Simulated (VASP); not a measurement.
# Na3V (P6/mmm) in VASP: single point with PBE

Aim: the single point of Na3V with PBE.

Everything below comes from runs of VASP 6.6.1. Logs are shortened: lines on timing, memory, paths and dates and some standing lists are left out, and cuts for length are marked.

**1. The cell of the first run**

It takes space group P6/mmm (No. 191, hexagonal). The conventional cell has a = 5.714 Å, b = 5.714 Å, c = 6.127 Å, α = 90.00°, β = 90.00°, γ = 120.00°. Within 4.0 Å of Na (site symmetry 6/mmm) lie 2 V at 3.06 Å. Na (site symmetry -6m2) has 3 V at 3.30 Å and 3 Na at 3.30 Å within 4.3 Å. V (site symmetry 6/mmm) has 8 Na at 3.06 to 3.30 Å within 4.0 Å.

**2. Single point, PBE, collinear spin, ferromagnetic start**

Contents of INCAR:

```
SYSTEM = Na3V
PREC = Accurate
ENCUT = 500
EDIFF = 1E-6
ISMEAR = 0
SIGMA = 0.1
LREAL = .FALSE.
LASPH = .TRUE.
NELM = 200
ALGO = Normal
ISIF = 2
LWAVE = .FALSE.
LCHARG = .FALSE.
ISPIN = 2
MAGMOM = 0 0 0 3.72
LORBIT = 11
LMAXMIX = 4
GGA = PE
NBANDS = 29
GGA_COMPAT = .FALSE.
KPAR = 4
```

Contents of KPOINTS:

```
Automatic mesh
0
G
  12 12 8
  0 0 0
```

Contents of POSCAR:

```
Na3V
1.0
    5.7136600775      0.0000000000      0.0000000000
   -2.8568300387      4.9481747757      0.0000000000
    0.0000000000      0.0000000000      6.1271020678
Na V
3 1
Direct
    0.0000000000      0.0000000000      0.5000000000
    0.3333333333      0.6666666667      0.0000000000
    0.6666666667      0.3333333333      0.0000000000
    0.0000000000      0.0000000000      0.0000000000
```

Potentials or basis: VASP PAW PBE potentials, release 64 (Na_pv, V_sv).

The run is started by

```bash
cat potpaw_PBE.64/Na_pv/POTCAR potpaw_PBE.64/V_sv/POTCAR > POTCAR
mpirun -np 4 vasp_std > vasp.out
```

OUTCAR:

```text
SYSTEM = Na3V
   PREC = Accurate
   ENCUT = 500
   EDIFF = 1E-6
   ISMEAR = 0
   LREAL = .FALSE.
   LASPH = .TRUE.
   NELM = 200
   ISIF = 2
   ISPIN = 2
   LORBIT = 11
   GGA = PE

 ion  position               nearest neighbor table
   1  0.000  0.000  0.500-
   2  0.333  0.667  0.000-
   3  0.667  0.333  0.000-
   4  0.000  0.000  0.000-

  LATTYP: Found a hexagonal cell.
 ALAT       =     5.7136600775
 C/A-ratio  =     1.0723602708

  Lattice vectors:

 A1 = (   5.7136600775,   0.0000000000,   0.0000000000)
 A2 = (  -2.8568300387,   4.9481747757,   0.0000000000)
 A3 = (   0.0000000000,   0.0000000000,   6.1271020678)

Analysis of symmetry for initial positions (statically):
=====================================================================
 Subroutine PRICEL returns:
 Original cell was already a primitive cell.

 Routine SETGRP: Setting up the symmetry group for a
 hexagonal supercell.

 Subroutine GETGRP returns: Found 24 space group operations
 (whereof 24 operations were pure point group operations)
 out of a pool of 24 trial point group operations.

The static configuration has the point symmetry D_6h.

Analysis of symmetry for dynamics (positions and initial velocities):
=====================================================================
 Subroutine PRICEL returns:
 Original cell was already a primitive cell.

 Routine SETGRP: Setting up the symmetry group for a
 hexagonal supercell.

 Subroutine GETGRP returns: Found 24 space group operations
 (whereof 24 operations were pure point group operations)
 out of a pool of 24 trial point group operations.

The dynamic configuration has the point symmetry D_6h.

Analysis of structural, dynamic, and magnetic symmetry:
=====================================================================
 Subroutine PRICEL returns:
 Original cell was already a primitive cell.

 Routine SETGRP: Setting up the symmetry group for a
 hexagonal supercell.

 Subroutine GETGRP returns: Found 24 space group operations
 (whereof 24 operations were pure point group operations)
 out of a pool of 24 trial point group operations.

The overall configuration has the point symmetry D_6h.

 Subroutine INISYM returns: Found 24 space group operations
 (whereof 24 operations are pure point group operations),
 and found     1 'primitive' translations

----------------------------------------------------------------------------------------

                                     Primitive cell

  volume of cell :     173.2266

  direct lattice vectors                    reciprocal lattice vectors
     5.713660078  0.000000000  0.000000000     0.175019162  0.101047360  0.000000000
    -2.856830039  4.948174776  0.000000000     0.000000000  0.202094721  0.000000000
     0.000000000  0.000000000  6.127102068     0.000000000  0.000000000  0.163209294

  length of vectors
     5.713660078  5.713660077  6.127102068     0.202094721  0.202094721  0.163209294

  position of ions in fractional coordinates (direct lattice)
     0.000000000  0.000000000  0.500000000
     0.333333333  0.666666667  0.000000000
     0.666666667  0.333333333  0.000000000
     0.000000000  0.000000000  0.000000000

  ion indices of the primitive-cell ions
   primitive index   ion index
                 1           1
                 2           2
                 3           3
                 4           4

----------------------------------------------------------------------------------------

 KPOINTS: Automatic mesh

Automatic generation of k-mesh.
 Grid dimensions read from file:
 generate k-points for:   12   12    8

 Generating k-lattice:

  Cartesian coordinates                     Fractional coordinates (reciprocal lattice)
     0.014584930  0.008420613  0.000000000     0.083333333  0.000000000  0.000000000
     0.000000000  0.016841227  0.000000000     0.000000000  0.083333333  0.000000000
     0.000000000  0.000000000  0.020401162     0.000000000  0.000000000  0.125000000

  Length of vectors
     0.016841227  0.016841227  0.020401162

  Shift w.r.t. Gamma in fractional coordinates (k-lattice)
     0.000000000  0.000000000  0.000000000

 Subroutine IBZKPT returns following result:
 ===========================================

 Found     95 irreducible k-points:

 Following reciprocal coordinates:
            Coordinates               Weight
  0.000000  0.000000  0.000000      1.000000
  0.083333  0.000000  0.000000      6.000000
  0.166667  0.000000  0.000000      6.000000
  0.250000  0.000000  0.000000      6.000000
  0.333333  0.000000  0.000000      6.000000
  0.416667  0.000000  0.000000      6.000000
[... 16 lines left out ...]
  0.250000  0.000000  0.125000     12.000000
  0.333333  0.000000  0.125000     12.000000
 [... further k-points ...]
   k-points           NKPTS =     95   k-points in BZ     NKDIM =     95   number of bands    NBANDS=     29
   number of dos      NEDOS =    301   number of ions     NIONS =      4
   total plane-waves  NPLWV =  84672
   dimension x,y,z NGX =    42 NGY =   42 NGZ =   48
   dimension x,y,z NGXF=    84 NGYF=   84 NGZF=   96
   ions per type =               3   1
   NGX,Y,Z   is equivalent  to a cutoff of  12.22, 12.22, 13.02 a.u.
   NGXF,Y,Z  is equivalent  to a cutoff of  24.44, 24.44, 26.05 a.u.
 SYSTEM =  Na3V
   PREC   = accura    normal or accurate (medium, high low for compatibility)
   ISTART =      0    job   : 0-new  1-cont  2-samecut
   ICHARG =      2    charge: 1-file 2-atom 10-const
   ISPIN  =      2    spin polarized calculation?
   LNONCOLLINEAR =      F non collinear calculations
   LSORBIT =      F    spin-orbit coupling
   LASPH  =      T    aspherical Exc in radial PAW
   ENCUT  =  500.0 eV  36.75 Ry    6.06 a.u.  10.42 10.42 11.17*2*pi/ulx,y,z
   NELM   =    200;   NELMIN=  2; NELMDL= -5     # of ELM steps
   EDIFF  = 0.1E-05   stopping-criterion for ELM
   LREAL  =      F    real-space projection
   EDIFFG = 0.1E-04   stopping-criterion for IOM
   NSW    =      0    number of steps for IOM
   IBRION =     -1    ionic relax: 0-MD 1-quasi-New 2-CG
   NFREE  =      0    steps in history (QN), initial steepest desc. (CG)
   ISIF   =      2    stress and relaxation
   ISYM   =      2    0-nonsym 1-usesym 2-fastsym
   POTIM  = 0.5000    time-step for ionic-motion
   TEBEG  =    0.0;   TEEND  =   0.0 temperature during run
   PSTRESS=    0.0 pullay stress
   NELECT =      34.0000    total number of electrons
   NUPDOWN=      -1.0000    fix difference up-down
   EMIN   =  10.00;   EMAX   =-10.00  energy-range for DOS
   EFERMI =   0.00;   METHOD = LEGACY
   ISMEAR =     0;   SIGMA  =   0.10  broadening in eV -4-tet -1-fermi 0-gaus
   EFERMI_NEDOS =   21; number of points for ismear=-14 and -15
   IALGO  =     38    algorithm
   IMIX   =      4    mixing-type and parameters
     AMIX     =   0.40;   BMIX     =  1.00
     AMIX_MAG =   1.60;   BMIX_MAG =  1.00
  volume/ion in A,a.u.               =      43.31       292.25
  Fermi-wavevector in a.u.,A,eV,Ry     =   0.951400  1.797885 12.315465  0.905161
  Thomas-Fermi vector in A             =   2.079866
   LORBIT       =     11    0 simple, 1 ext, 2 COOP (PROOUT), +10 PAW based schemes
   GGA     = PE    functional components
   LHFCALC =     F    Hartree Fock is set to
   AEXX    =    0.0000 exact exchange contribution
   IVDW    =     0    specifies the selected vdW correction
   LEPSILON=     F    determine dielectric tensor
   LRPA    =     F    only Hartree local field effects (RPA)
 spin polarized calculation
 Gauss-broadening in eV      SIGMA  =   0.10
  energy-cutoff  :      500.00
  volume of cell :      173.23
 maximum number of plane-waves:      4450
 NGX is ok and might be reduce to    42

 number of electron      33.9999972 magnetization       4.8734028

 Free energy of the ion-electron system (eV)
  ---------------------------------------------------
  ext. energy  EPLUGINS =         0.00000000
  ---------------------------------------------------
  free energy    TOTEN  =        -9.00069226 eV

  energy without entropy =       -8.96441039  energy(sigma->0) =       -8.98255133

 E-fermi :  -0.0133     XC(G=0):  -6.2085

 val. band max:       -0.0155863340   @ k =   0.3333   0.1667   0.3750
 cond. band min:      -0.0130072715   @ k =   0.2500   0.0833   0.3750
 fundamental gap:      0.0025790626
 Fermi energy:        -0.0133033573

 spin component 1

 k-point     1 :       0.0000    0.0000    0.0000
  band No.  band energies     occupation
      1     -64.2264      1.00000
      2     -38.1731      1.00000
      3     -38.1731      1.00000
      4     -38.1311      1.00000
      5     -24.9506      1.00000
      6     -24.9442      1.00000
[... 757 lines left out ...]
     28       5.4332      0.00000
     29       5.7290      0.00000

 [... further k-points ...]

 spin component 2

 k-point     1 :       0.0000    0.0000    0.0000
  band No.  band energies     occupation
      1     -61.1392      1.00000
      2     -35.1361      1.00000
      3     -35.1361      1.00000
      4     -35.0040      1.00000
      5     -24.9215      1.00000
      6     -24.9215      1.00000
[... 757 lines left out ...]
     28       5.8365      0.00000
     29       6.4828      0.00000

 [... further k-points ...]

------------------------ aborting loop because EDIFF is reached ----------------------------------------

  FORCE on cell =-STRESS in cart. coord.  units (eV):
  Direction    XX          YY          ZZ          XY          YZ          ZX
  --------------------------------------------------------------------------------------
  -------------------------------------------------------------------------------------
  Total       -0.0443964     -0.0443964      0.0031293     -0.0000000      0.0000000      0.0000000
  in kB       -0.4106234     -0.4106234      0.0289432     -0.0000000      0.0000000      0.0000000
  external PRESSURE =      -0.2641012 kB  Pullay stress =       0.0000000 kB

 VOLUME and BASIS-vectors are now :
 -----------------------------------------------------------------------------
  energy-cutoff  :      500.00
  volume of cell :      173.23
      direct lattice vectors                 reciprocal lattice vectors
     5.713660078  0.000000000  0.000000000     0.175019162  0.101047360  0.000000000
    -2.856830039  4.948174776  0.000000000     0.000000000  0.202094721  0.000000000
     0.000000000  0.000000000  6.127102068     0.000000000  0.000000000  0.163209294

 POSITION                                       TOTAL-FORCE (eV/Angst)
 -----------------------------------------------------------------------------------
      0.00000      0.00000      3.06355        -0.000000      0.000000      0.000000
     -0.00000      3.29878      0.00000        -0.000000      0.000000      0.000000
      2.85683      1.64939      0.00000         0.000000      0.000000      0.000000
      0.00000      0.00000      0.00000        -0.000000      0.000000      0.000000
 -----------------------------------------------------------------------------------
    total drift:                               -0.000000      0.000000      0.000000

  FREE ENERGIE OF THE ION-ELECTRON SYSTEM (eV)
  ---------------------------------------------------
  free  energy   TOTEN  =        -9.0006922620 eV

  energy  without entropy=       -8.9644103938  energy(sigma->0) =       -8.98255133

 total charge

# of ion       s       p       d       tot
------------------------------------------
    1        0.089   5.959   0.000   6.049
    2        0.106   5.967   0.000   6.073
    3        0.106   5.967   0.000   6.073
    4        2.251   6.001   3.167  11.419
--------------------------------------------------
tot          2.552  23.894   3.167  29.614

 magnetization (x)

# of ion       s       p       d       tot
------------------------------------------
    1        0.024   0.010   0.000   0.034
    2        0.013   0.013   0.000   0.026
    3        0.013   0.013   0.000   0.026
    4        0.070   0.029   3.153   3.252
--------------------------------------------------
tot          0.121   0.065   3.153   3.338
```

Wall time 4 min (4 MPI ranks of Intel Xeon Platinum 8259CL at 2.50GHz (Skylake/Cascade Lake), shared host); peak memory 0.78 GiB.

What came out:

| Item | Value |
| --- | --- |
| Free energy | -9.0007 eV |
| Pressure | 0.0 GPa |
| Net moment | 4.87 μB per cell |
| Site moments | Na +0.03; V +3.25 μB |
| Valence electrons inside the program's atomic spheres | Na 6.05, 6.07 (each value once); V 11.42 |
